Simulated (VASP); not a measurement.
# MoSeS in VASP: single point with PBEsol+D4

Aim: the single point of MoSeS with PBEsol+D4.

Everything below comes from runs of VASP 6.6.1. Logs are shortened: lines on timing, memory, paths and dates and some standing lists are left out, and cuts for length are marked.

### 1 The cell of the first run

The cell holds a slab with vacuum, 3 atoms: a = 3.229 Å, b = 3.229 Å, c = 26.000 Å, α = 90.00°, β = 90.00°, γ = 120.00°.

### 2 Single point, PBEsol+D4

The input, INCAR:

```
SYSTEM = MoSeS
  PREC = Accurate
  ENCUT = 400
  EDIFF = 1E-6
  ISMEAR = 0
  SIGMA = 0.04
  LREAL = .False.
  LASPH = .True.
  NELM = 120
  ALGO = Normal
  ISIF = 2
  LWAVE = .False.
  LCHARG = .True.
  LDIPOL = .True.
  IDIPOL = 3
  DIPOL = 0.5 0.5 0.345
  GGA = PS
  IVDW = 13
  LELF = .True.
  LVHAR = .True.
  LVACPOTAV = .True.
  NBANDS = 20
  GGA_COMPAT = .False.
  NELMDL = -8
```

The input, KPOINTS:

```
regular mesh
0
Gamma
  12 12 1
  0 0 0
```

The input, POSCAR:

```
MoSeS
1.0
    3.2289622787      0.0000000000      0.0000000000
   -1.6144811394      2.7963633612      0.0000000000
    0.0000000000      0.0000000000     26.0000000000
S Mo Se
1 1 1
Direct
    0.6666666667      0.3333333333      0.2843390051
    0.3333333333      0.6666666667      0.3425305573
    0.6666666667      0.3333333333      0.4073388432
```

Potentials or basis: VASP PAW PBE potentials, release 64 (S, Mo_sv, Se).

Launch:

```console
> cat potpaw_PBE.64/S/POTCAR potpaw_PBE.64/Mo_sv/POTCAR potpaw_PBE.64/Se/POTCAR > POTCAR
> mpirun -np 1 vasp_std > vasp.out
```

OUTCAR:

```text
SYSTEM = MoSeS
   PREC = Accurate
   ENCUT = 400
   EDIFF = 1E-6
   ISMEAR = 0
   LREAL = .False.
   LASPH = .True.
   NELM = 120
   ISIF = 2
   GGA = PS
   IVDW = 13
   NELMDL = -8

 ion  position               nearest neighbor table
   1  0.667  0.333  0.284-   2 2.40   2 2.40   2 2.40
   2  0.333  0.667  0.343-   1 2.40   1 2.40   1 2.40   3 2.51   3 2.51   3 2.51
   3  0.667  0.333  0.407-   2 2.51   2 2.51   2 2.51

  LATTYP: Found a hexagonal cell.
 ALAT       =     3.2289622787
 C/A-ratio  =     8.0521225570

  Lattice vectors:

 A1 = (   3.2289622787,   0.0000000000,   0.0000000000)
 A2 = (  -1.6144811394,   2.7963633612,   0.0000000000)
 A3 = (   0.0000000000,   0.0000000000,  26.0000000000)

Analysis of symmetry for initial positions (statically):
=====================================================================
 Subroutine PRICEL returns:
 Original cell was already a primitive cell.

 Routine SETGRP: Setting up the symmetry group for a
 hexagonal supercell.

 Subroutine GETGRP returns: Found  6 space group operations
 (whereof  6 operations were pure point group operations)
 out of a pool of 24 trial point group operations.

The static configuration has the point symmetry C_3v.

Analysis of symmetry for dynamics (positions and initial velocities):
=====================================================================
 Subroutine PRICEL returns:
 Original cell was already a primitive cell.

 Routine SETGRP: Setting up the symmetry group for a
 hexagonal supercell.

 Subroutine GETGRP returns: Found  6 space group operations
 (whereof  6 operations were pure point group operations)
 out of a pool of 24 trial point group operations.

The dynamic configuration has the point symmetry C_3v.

 Subroutine INISYM returns: Found  6 space group operations
 (whereof  6 operations are pure point group operations),
 and found     1 'primitive' translations

----------------------------------------------------------------------------------------

                                     Primitive cell

  volume of cell :     234.7631

  direct lattice vectors                    reciprocal lattice vectors
     3.228962279  0.000000000  0.000000000     0.309697021  0.178803659  0.000000000
    -1.614481139  2.796363361  0.000000000     0.000000000  0.357607317  0.000000000
     0.000000000  0.000000000 26.000000000     0.000000000  0.000000000  0.038461538

  length of vectors
     3.228962279  3.228962279 26.000000000     0.357607317  0.357607317  0.038461538

  position of ions in fractional coordinates (direct lattice)
     0.666666667  0.333333333  0.284339005
     0.333333333  0.666666667  0.342530557
     0.666666667  0.333333333  0.407338843

  ion indices of the primitive-cell ions
   primitive index   ion index
                 1           1
                 2           2
                 3           3

----------------------------------------------------------------------------------------

 KPOINTS: regular mesh

Automatic generation of k-mesh.
 Grid dimensions read from file:
 generate k-points for:   12   12    1

 Generating k-lattice:

  Cartesian coordinates                     Fractional coordinates (reciprocal lattice)
     0.025808085  0.014900305  0.000000000     0.083333333  0.000000000  0.000000000
     0.000000000  0.029800610  0.000000000     0.000000000  0.083333333  0.000000000
     0.000000000  0.000000000  0.038461538     0.000000000  0.000000000  1.000000000

  Length of vectors
     0.029800610  0.029800610  0.038461538

  Shift w.r.t. Gamma in fractional coordinates (k-lattice)
     0.000000000  0.000000000  0.000000000

 Subroutine IBZKPT returns following result:
 ===========================================

 Found     19 irreducible k-points:

 Following reciprocal coordinates:
            Coordinates               Weight
  0.000000  0.000000  0.000000      1.000000
  0.083333  0.000000  0.000000      6.000000
  0.166667  0.000000  0.000000      6.000000
  0.250000  0.000000  0.000000      6.000000
  0.333333  0.000000  0.000000      6.000000
  0.416667  0.000000  0.000000      6.000000
[... 11 lines left out ...]
  0.333333  0.250000  0.000000     12.000000
  0.333333  0.333333  0.000000      2.000000
   k-points           NKPTS =     19   k-points in BZ     NKDIM =     19   number of bands    NBANDS=     20
   number of dos      NEDOS =    301   number of ions     NIONS =      3
   total plane-waves  NPLWV = 103680
   dimension x,y,z NGX =    24 NGY =   24 NGZ =  180
   dimension x,y,z NGXF=    48 NGYF=   48 NGZF=  360
   ions per type =               1   1   1
   NGX,Y,Z   is equivalent  to a cutoff of  12.36, 12.36, 11.51 a.u.
   NGXF,Y,Z  is equivalent  to a cutoff of  24.71, 24.71, 23.02 a.u.
 SYSTEM =  MoSeS
   PREC   = accura    normal or accurate (medium, high low for compatibility)
   ISTART =      0    job   : 0-new  1-cont  2-samecut
   ICHARG =      2    charge: 1-file 2-atom 10-const
   ISPIN  =      1    spin polarized calculation?
   LNONCOLLINEAR =      F non collinear calculations
   LSORBIT =      F    spin-orbit coupling
   LASPH  =      T    aspherical Exc in radial PAW
   ENCUT  =  400.0 eV  29.40 Ry    5.42 a.u.   5.27  5.27 42.40*2*pi/ulx,y,z
   NELM   =    120;   NELMIN=  2; NELMDL= -8     # of ELM steps
   EDIFF  = 0.1E-05   stopping-criterion for ELM
   LREAL  =      F    real-space projection
   EDIFFG = 0.1E-04   stopping-criterion for IOM
   NSW    =      0    number of steps for IOM
   IBRION =     -1    ionic relax: 0-MD 1-quasi-New 2-CG
   NFREE  =      0    steps in history (QN), initial steepest desc. (CG)
   ISIF   =      2    stress and relaxation
   ISYM   =      2    0-nonsym 1-usesym 2-fastsym
   POTIM  = 0.5000    time-step for ionic-motion
   TEBEG  =    0.0;   TEEND  =   0.0 temperature during run
   PSTRESS=    0.0 pullay stress
   NELECT =      26.0000    total number of electrons
   NUPDOWN=      -1.0000    fix difference up-down
   EMIN   =  10.00;   EMAX   =-10.00  energy-range for DOS
   EFERMI =   0.00;   METHOD = LEGACY
   ISMEAR =     0;   SIGMA  =   0.04  broadening in eV -4-tet -1-fermi 0-gaus
   EFERMI_NEDOS =   21; number of points for ismear=-14 and -15
   IALGO  =     38    algorithm
   IMIX   =      4    mixing-type and parameters
     AMIX     =   0.40;   BMIX     =  1.00
     AMIX_MAG =   1.60;   BMIX_MAG =  1.00
  volume/ion in A,a.u.               =      78.25       528.09
  Fermi-wavevector in a.u.,A,eV,Ry     =   0.786181  1.485667  8.409500  0.618081
  Thomas-Fermi vector in A             =   1.890668
   LORBIT       =      0    0 simple, 1 ext, 2 COOP (PROOUT), +10 PAW based schemes
   GGA     = PS    functional components
   LHFCALC =     F    Hartree Fock is set to
   AEXX    =    0.0000 exact exchange contribution
   IVDW    =    13    specifies the selected vdW correction
   LEPSILON=     F    determine dielectric tensor
   LRPA    =     F    only Hartree local field effects (RPA)
 non-spin polarized calculation
 Gauss-broadening in eV      SIGMA  =   0.04
  energy-cutoff  :      400.00
  volume of cell :      234.76
 maximum number of plane-waves:      4283
 NGX is ok and might be reduce to    24
   NGX = 11   NGY = 11   NGZ = 85

 dipolmoment           0.000000      0.000000      0.000016 electrons x Angstroem

 number of electron      26.0000001 magnetization

 dipolmoment           0.000000      0.000000     -0.034786 electrons x Angstroem

 Free energy of the ion-electron system (eV)
  ---------------------------------------------------
  ext. energy  EPLUGINS =         0.00000000
  ---------------------------------------------------
  free energy    TOTEN  =       -22.47501840 eV

  energy without entropy =      -22.47501840  energy(sigma->0) =      -22.47501840

 E-fermi :  -2.4007     XC(G=0):  -3.0217

 val. band max:       -2.7673011003   @ k =   0.0000   0.0000   0.0000
 cond. band min:      -1.1922361785   @ k =   0.3333   0.3333   0.0000
 fundamental gap:      1.5750649217
 Fermi energy:        -2.4006750233

 k-point     1 :       0.0000    0.0000    0.0000
  band No.  band energies     occupation
      1     -63.4672      2.00000
      2     -37.6692      2.00000
      3     -37.4582      2.00000
      4     -37.4582      2.00000
      5     -17.0877      2.00000
      6     -15.7055      2.00000
[... 12 lines left out ...]
     19       2.8504      0.00000
     20       2.9219      0.00000

 k-point     2 :       0.0833    0.0000    0.0000
  band No.  band energies     occupation
      1     -63.4651      2.00000
      2     -37.6646      2.00000
      3     -37.4810      2.00000
      4     -37.4635      2.00000
      5     -16.9866      2.00000
      6     -15.6571      2.00000
[... 12 lines left out ...]
     19       3.0396      0.00000
     20       3.0595      0.00000

 k-point     3 :       0.1667    0.0000    0.0000
  band No.  band energies     occupation
      1     -63.4593      2.00000
      2     -37.6522      2.00000
      3     -37.5423      2.00000
      4     -37.4776      2.00000
      5     -16.6976      2.00000
      6     -15.5197      2.00000
[... 12 lines left out ...]
     19       3.4489      0.00000
     20       3.4583      0.00000

 k-point     4 :       0.2500    0.0000    0.0000
  band No.  band energies     occupation
      1     -63.4513      2.00000
      2     -37.6352      2.00000
      3     -37.6248      2.00000
      4     -37.4967      2.00000
      5     -16.2659      2.00000
      6     -15.3174      2.00000
[... 314 lines left out ...]
 k-point    18 :       0.3333    0.2500    0.0000
  band No.  band energies     occupation
      1     -63.4325      2.00000
      2     -37.7309      2.00000
      3     -37.6293      2.00000
      4     -37.5947      2.00000
      5     -15.0079      2.00000
      6     -14.7093      2.00000
[... 12 lines left out ...]
     19       5.1319      0.00000
     20       6.2801      0.00000

 k-point    19 :       0.3333    0.3333    0.0000
  band No.  band energies     occupation
      1     -63.4314      2.00000
      2     -37.7071      2.00000
      3     -37.6669      2.00000
      4     -37.5924      2.00000
      5     -14.9289      2.00000
      6     -14.6628      2.00000
[... 12 lines left out ...]
     19       4.4225      0.00000
     20       6.6604      0.00000

------------------------ aborting loop because EDIFF is reached ----------------------------------------

  DFT-D4 for vdW energy calculation

  Edisp (eV):   -0.52803

  FORCE on cell =-STRESS in cart. coord.  units (eV):
  Direction    XX          YY          ZZ          XY          YZ          ZX
  --------------------------------------------------------------------------------------
  -------------------------------------------------------------------------------------
  Total      -1.21703    -1.21703    -0.01336     0.00000     0.00000    -0.00000
  in kB      -8.30583    -8.30583    -0.09118     0.00000     0.00000    -0.00000
  external pressure =       -5.57 kB  Pullay stress =        0.00 kB

 VOLUME and BASIS-vectors are now :
 -----------------------------------------------------------------------------
  energy-cutoff  :      400.00
  volume of cell :      234.76
      direct lattice vectors                 reciprocal lattice vectors
     3.228962279  0.000000000  0.000000000     0.309697021  0.178803659  0.000000000
    -1.614481139  2.796363361  0.000000000     0.000000000  0.357607317  0.000000000
     0.000000000  0.000000000 26.000000000     0.000000000  0.000000000  0.038461538

 POSITION                                       TOTAL-FORCE (eV/Angst)
 -----------------------------------------------------------------------------------
      1.61448      0.93212      7.39281        -0.000000     -0.000000     -0.006227
     -0.00000      1.86424      8.90579         0.000000      0.000000     -0.043193
      1.61448      0.93212     10.59081         0.000000      0.000000      0.049420
 -----------------------------------------------------------------------------------
    total drift:                                0.000000      0.000000      0.000846

  FREE ENERGIE OF THE ION-ELECTRON SYSTEM (eV)
  ---------------------------------------------------
  free  energy   TOTEN  =       -23.0030479109 eV

  energy  without entropy=      -23.0030479109  energy(sigma->0) =      -23.00304791

 vacuum level on the upper side and lower side of the slab         2.564         3.261
```

Wall time 86 s (1 thread of Intel Xeon (Emerald Rapids), shared host); peak memory 0.32 GiB.

What came out:

- Free energy: -23.0030 eV
- Largest force: 0.049 eV/Å
- Band gap on the k mesh: 1.58 eV (least direct gap 1.61 eV)
- Dispersion energy per atom: -0.176 eV

Forces in eV/Å, atoms in the order of the input:
```
S    0.000  0.000 -0.006
Mo   0.000  0.000 -0.043
Se   0.000  0.000  0.049
```

Caveat: the PAW data sets were made with another functional, which shifts forces and pressure a little.
